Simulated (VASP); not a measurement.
# C in VASP: a series of runs

Runs on C. Level: PBE. Tasks: single point.

Program: VASP 6.6.1. These are calculated values, not measurements. Logs are shortened: lines on timing, memory, paths and dates and some standing lists are left out, and cuts for length are marked.

## Step 1: The cell of the first run

The cell holds a slab with vacuum, 2 atoms: a = 2.664 Å, b = 2.664 Å, c = 28.000 Å, α = 90.00°, β = 90.00°, γ = 120.00°.

## Step 2: Single point, PBE

The input, INCAR:

```
SYSTEM = C
PREC = Accurate
ENCUT = 520
EDIFF = 1E-6
ISMEAR = 0
SIGMA = 0.1
LREAL = .False.
LASPH = .True.
NELM = 120
ALGO = Normal
ISIF = 2
LWAVE = .False.
LCHARG = .True.
LDIPOL = .True.
IDIPOL = 3
DIPOL = 0.5 0.5 0.500
GGA = PE
LELF = .True.
LVHAR = .True.
LVACPOTAV = .True.
NBANDS = 11
GGA_COMPAT = .False.
NELMDL = -8
```

The input, KPOINTS:

```
regular mesh
0
Gamma
  21 21 1
  0 0 0
```

The input, POSCAR:

```
C
1.0
    2.6640000000      0.0000000000      0.0000000000
   -1.3320000000      2.3070916757      0.0000000000
    0.0000000000      0.0000000000     28.0000000000
C
2
Direct
    0.3333333333      0.6666666667      0.5025535714
    0.6666666667      0.3333333333      0.4974464286
```

Potentials or basis: VASP PAW PBE potentials, release 64 (C).

The run is started by

```console
> cat potpaw_PBE.64/C/POTCAR > POTCAR
> mpirun -np 1 vasp_std > vasp.out
```

OUTCAR:

```text
SYSTEM = C
   PREC = Accurate
   ENCUT = 520
   EDIFF = 1E-6
   ISMEAR = 0
   LREAL = .False.
   LASPH = .True.
   NELM = 120
   ISIF = 2
   GGA = PE
   NELMDL = -8

 ion  position               nearest neighbor table
   1  0.333  0.667  0.503-   2 1.54   2 1.54   2 1.54
   2  0.667  0.333  0.497-   1 1.54   1 1.54   1 1.54

  LATTYP: Found a hexagonal cell.
 ALAT       =     2.6640000000
 C/A-ratio  =    10.5105105105

  Lattice vectors:

 A1 = (   2.6640000000,   0.0000000000,   0.0000000000)
 A2 = (  -1.3320000000,   2.3070916757,   0.0000000000)
 A3 = (   0.0000000000,   0.0000000000,  28.0000000000)

Analysis of symmetry for initial positions (statically):
=====================================================================
 Subroutine PRICEL returns:
 Original cell was already a primitive cell.

 Routine SETGRP: Setting up the symmetry group for a
 hexagonal supercell.

 Subroutine GETGRP returns: Found 12 space group operations
 (whereof 12 operations were pure point group operations)
 out of a pool of 24 trial point group operations.

The static configuration has the point symmetry D_3d.

Analysis of symmetry for dynamics (positions and initial velocities):
=====================================================================
 Subroutine PRICEL returns:
 Original cell was already a primitive cell.

 Routine SETGRP: Setting up the symmetry group for a
 hexagonal supercell.

 Subroutine GETGRP returns: Found 12 space group operations
 (whereof 12 operations were pure point group operations)
 out of a pool of 24 trial point group operations.

The dynamic configuration has the point symmetry D_3d.

 Subroutine INISYM returns: Found 12 space group operations
 (whereof 12 operations are pure point group operations),
 and found     1 'primitive' translations

----------------------------------------------------------------------------------------

                                     Primitive cell

  volume of cell :     172.0906

  direct lattice vectors                    reciprocal lattice vectors
     2.664000000  0.000000000  0.000000000     0.375375375  0.216723074  0.000000000
    -1.332000000  2.307091676  0.000000000     0.000000000  0.433446148  0.000000000
     0.000000000  0.000000000 28.000000000     0.000000000  0.000000000  0.035714286

  length of vectors
     2.664000000  2.664000000 28.000000000     0.433446148  0.433446148  0.035714286

  position of ions in fractional coordinates (direct lattice)
     0.333333333  0.666666667  0.502553571
     0.666666667  0.333333333  0.497446429

  ion indices of the primitive-cell ions
   primitive index   ion index
                 1           1
                 2           2

----------------------------------------------------------------------------------------

 KPOINTS: regular mesh

Automatic generation of k-mesh.
 Grid dimensions read from file:
 generate k-points for:   21   21    1

 Generating k-lattice:

  Cartesian coordinates                     Fractional coordinates (reciprocal lattice)
     0.017875018  0.010320146  0.000000000     0.047619048  0.000000000  0.000000000
     0.000000000  0.020640293  0.000000000     0.000000000  0.047619048  0.000000000
     0.000000000  0.000000000  0.035714286     0.000000000  0.000000000  1.000000000

  Length of vectors
     0.020640293  0.020640293  0.035714286

  Shift w.r.t. Gamma in fractional coordinates (k-lattice)
     0.000000000  0.000000000  0.000000000

 Subroutine IBZKPT returns following result:
 ===========================================

 Found     48 irreducible k-points:

 Following reciprocal coordinates:
            Coordinates               Weight
  0.000000  0.000000  0.000000      1.000000
  0.047619  0.000000  0.000000      6.000000
  0.095238  0.000000  0.000000      6.000000
  0.142857  0.000000  0.000000      6.000000
  0.190476  0.000000  0.000000      6.000000
  0.238095  0.000000  0.000000      6.000000
[... 16 lines left out ...]
  0.142857  0.095238  0.000000     12.000000
  0.190476  0.095238  0.000000     12.000000
 [... further k-points ...]
   k-points           NKPTS =     48   k-points in BZ     NKDIM =     48   number of bands    NBANDS=     11
   number of dos      NEDOS =    301   number of ions     NIONS =      2
   total plane-waves  NPLWV =  84000
   dimension x,y,z NGX =    20 NGY =   20 NGZ =  210
   dimension x,y,z NGXF=    40 NGYF=   40 NGZF=  420
   ions per type =               2
   NGX,Y,Z   is equivalent  to a cutoff of  12.48, 12.48, 12.47 a.u.
   NGXF,Y,Z  is equivalent  to a cutoff of  24.96, 24.96, 24.94 a.u.
 SYSTEM =  C
   PREC   = accura    normal or accurate (medium, high low for compatibility)
   ISTART =      0    job   : 0-new  1-cont  2-samecut
   ICHARG =      2    charge: 1-file 2-atom 10-const
   ISPIN  =      1    spin polarized calculation?
   LNONCOLLINEAR =      F non collinear calculations
   LSORBIT =      F    spin-orbit coupling
   LASPH  =      T    aspherical Exc in radial PAW
   ENCUT  =  520.0 eV  38.22 Ry    6.18 a.u.   4.95  4.95 52.06*2*pi/ulx,y,z
   NELM   =    120;   NELMIN=  2; NELMDL= -8     # of ELM steps
   EDIFF  = 0.1E-05   stopping-criterion for ELM
   LREAL  =      F    real-space projection
   EDIFFG = 0.1E-04   stopping-criterion for IOM
   NSW    =      0    number of steps for IOM
   IBRION =     -1    ionic relax: 0-MD 1-quasi-New 2-CG
   NFREE  =      0    steps in history (QN), initial steepest desc. (CG)
   ISIF   =      2    stress and relaxation
   ISYM   =      2    0-nonsym 1-usesym 2-fastsym
   POTIM  = 0.5000    time-step for ionic-motion
   TEBEG  =    0.0;   TEEND  =   0.0 temperature during run
   PSTRESS=    0.0 pullay stress
   NELECT =       8.0000    total number of electrons
   NUPDOWN=      -1.0000    fix difference up-down
   EMIN   =  10.00;   EMAX   =-10.00  energy-range for DOS
   EFERMI =   0.00;   METHOD = LEGACY
   ISMEAR =     0;   SIGMA  =   0.10  broadening in eV -4-tet -1-fermi 0-gaus
   EFERMI_NEDOS =   21; number of points for ismear=-14 and -15
   IALGO  =     38    algorithm
   IMIX   =      4    mixing-type and parameters
     AMIX     =   0.40;   BMIX     =  1.00
     AMIX_MAG =   1.60;   BMIX_MAG =  1.00
  volume/ion in A,a.u.               =      86.05       580.66
  Fermi-wavevector in a.u.,A,eV,Ry     =   0.588644  1.112375  4.714437  0.346501
  Thomas-Fermi vector in A             =   1.635988
   LORBIT       =      0    0 simple, 1 ext, 2 COOP (PROOUT), +10 PAW based schemes
   GGA     = PE    functional components
   LHFCALC =     F    Hartree Fock is set to
   AEXX    =    0.0000 exact exchange contribution
   IVDW    =     0    specifies the selected vdW correction
   LEPSILON=     F    determine dielectric tensor
   LRPA    =     F    only Hartree local field effects (RPA)
 non-spin polarized calculation
 Gauss-broadening in eV      SIGMA  =   0.10
  energy-cutoff  :      520.00
  volume of cell :      172.09
 maximum number of plane-waves:      4707
 NGX is ok and might be reduce to    20

 dipolmoment           0.000000      0.000000      0.000000 electrons x Angstroem

 number of electron       7.9999999 magnetization

 dipolmoment           0.000000      0.000000     -0.000000 electrons x Angstroem

 Free energy of the ion-electron system (eV)
  ---------------------------------------------------
  ext. energy  EPLUGINS =         0.00000000
  ---------------------------------------------------
  free energy    TOTEN  =       -17.58884929 eV

  energy without entropy =      -17.58833755  energy(sigma->0) =      -17.58859342

 E-fermi :  -3.9164     XC(G=0):  -1.5354

 val. band max:       -3.9163819088   @ k =   0.3333   0.3333   0.0000
 cond. band min:      -3.9163819055   @ k =   0.3333   0.3333   0.0000
 fundamental gap:      0.0000000032
 Fermi energy:        -3.9163819065

 k-point     1 :       0.0000    0.0000    0.0000
  band No.  band energies     occupation
      1     -21.5492      2.00000
      2     -10.0141      2.00000
      3      -6.7911      2.00000
      4      -6.7911      2.00000
      5      -0.0742      0.00000
      6       0.7625      0.00000
      7       0.9804      0.00000
      8       1.3564      0.00000
      9       1.6317      0.00000
     10       2.4088      0.00000
     11       2.6520      0.00000

 k-point     2 :       0.0476    0.0000    0.0000
  band No.  band energies     occupation
      1     -21.5026      2.00000
      2      -9.9617      2.00000
      3      -7.0021      2.00000
      4      -6.8814      2.00000
      5      -0.0152      0.00000
      6       0.8255      0.00000
      7       1.0442      0.00000
      8       1.4200      0.00000
      9       1.6937      0.00000
     10       2.4722      0.00000
     11       2.7074      0.00000

 k-point     3 :       0.0952    0.0000    0.0000
  band No.  band energies     occupation
      1     -21.3631      2.00000
      2      -9.8052      2.00000
      3      -7.5858      2.00000
      4      -7.1301      2.00000
      5       0.1600      0.00000
      6       1.0144      0.00000
      7       1.2357      0.00000
      8       1.6109      0.00000
      9       1.8784      0.00000
     10       2.6615      0.00000
     11       2.8401      0.00000

 k-point     4 :       0.1429    0.0000    0.0000
  band No.  band energies     occupation
      1     -21.1311      2.00000
      2      -9.5466      2.00000
      3      -8.4336      2.00000
      4      -7.4846      2.00000
      5       0.4436      0.00000
      6       1.3287      0.00000
      7       1.5542      0.00000
      8       1.9287      0.00000
      9       2.1744      0.00000
     10       2.7048      0.00000
     11       2.9773      0.00000

 k-point     5 :       0.1905    0.0000    0.0000
  band No.  band energies     occupation
      1     -20.8080      2.00000
      2      -9.4506      2.00000
      3      -9.1786      2.00000
      4      -7.8876      2.00000
      5       0.8049      0.00000
      6       1.7666      0.00000
      7       1.9945      0.00000
      8       2.3439      0.00000
      9       2.3730      0.00000
     10       2.6259      0.00000
     11       3.1121      0.00000
[... 211 lines left out ...]
 k-point    21 :       0.4762    0.0476    0.0000
  band No.  band energies     occupation
      1     -17.2299      2.00000
      2     -15.6284      2.00000
      3      -9.6630      2.00000
      4      -5.7706      2.00000
      5      -2.4542      0.00000
      6       1.6448      0.00000
      7       6.7033      0.00000
      8       6.9369      0.00000
      9       7.4072      0.00000
     10       7.7490      0.00000
     11       8.0886      0.00000

 k-point    22 :       0.0952    0.0952    0.0000
  band No.  band energies     occupation
      1     -20.9924      2.00000
      2      -9.3934      2.00000
      3      -8.7752      2.00000
      4      -7.8153      2.00000
      5       0.6064      0.00000
      6       1.5171      0.00000
      7       1.7447      0.00000
      8       2.1195      0.00000
      9       2.3396      0.00000
     10       2.9945      0.00000
     11       3.1667      0.00000

 k-point    23 :       0.1429    0.0952    0.0000
  band No.  band energies     occupation
      1     -20.6700      2.00000
      2      -9.6469      2.00000
      3      -9.0299      2.00000
      4      -8.3027      2.00000
      5       0.9375      0.00000
      6       1.9552      0.00000
      7       2.1769      0.00000
      8       2.4856      0.00000
      9       2.5646      0.00000
     10       2.9929      0.00000
     11       3.4387      0.00000

 k-point    24 :       0.1905    0.0952    0.0000
  band No.  band energies     occupation
      1     -20.2587      2.00000
      2     -10.6262      2.00000
      3      -8.7764      2.00000
      4      -8.5809      2.00000
      5       1.0724      0.00000
      6       2.2663      0.00000
      7       2.5213      0.00000
      8       2.7868      0.00000
      9       3.1256      0.00000
     10       3.1596      0.00000
     11       3.4960      0.00000

 [... further k-points ...]

------------------------ aborting loop because EDIFF is reached ----------------------------------------

  FORCE on cell =-STRESS in cart. coord.  units (eV):
  Direction    XX          YY          ZZ          XY          YZ          ZX
  --------------------------------------------------------------------------------------
  -------------------------------------------------------------------------------------
  Total       -8.4769837     -8.4769837     -0.3259143      0.0000000      0.0000000      0.0000000
  in kB      -78.9214080    -78.9214080     -3.0342884      0.0000000      0.0000000      0.0000000
  external PRESSURE =     -53.6257015 kB  Pullay stress =       0.0000000 kB

 VOLUME and BASIS-vectors are now :
 -----------------------------------------------------------------------------
  energy-cutoff  :      520.00
  volume of cell :      172.09
      direct lattice vectors                 reciprocal lattice vectors
     2.664000000  0.000000000  0.000000000     0.375375375  0.216723074  0.000000000
    -1.332000000  2.307091676  0.000000000     0.000000000  0.433446148  0.000000000
     0.000000000  0.000000000 28.000000000     0.000000000  0.000000000  0.035714286

 POSITION                                       TOTAL-FORCE (eV/Angst)
 -----------------------------------------------------------------------------------
     -0.00000      1.53806     14.07150         0.000000     -0.000000     -2.218369
      1.33200      0.76903     13.92850        -0.000000      0.000000      2.218369
 -----------------------------------------------------------------------------------
    total drift:                                0.000000     -0.000000     -0.000000

  FREE ENERGIE OF THE ION-ELECTRON SYSTEM (eV)
  ---------------------------------------------------
  free  energy   TOTEN  =       -17.5888492855 eV

  energy  without entropy=      -17.5883375489  energy(sigma->0) =      -17.58859342

 vacuum level on the upper side and lower side of the slab         0.987         0.987
```

Run time: 1.9 min. Hardware: 1 thread of Intel Xeon 8481C, shared host; peak memory 0.3 GiB.

What came out:

```
Free energy            : -17.5888 eV
Largest force          : 2.218 eV/Å
Band gap on the k mesh : zero (filled and empty bands touch)
```

Forces in eV/Å, atoms in the order of the input:
```
C    0.000  0.000 -2.218
C    0.000  0.000  2.218
```

Levels at points of the mesh, in eV from the Fermi level:
```
           k point  band 2  band 3  band 4  band 5  band 6  band 7
(0.00, 0.00, 0.00)   -6.10   -2.87   -2.87    3.84    4.68    4.90
```

(Part 1 of 2 ends here.)

The gap in the log of VASP goes by the Fermi energy; the results here count the filled bands.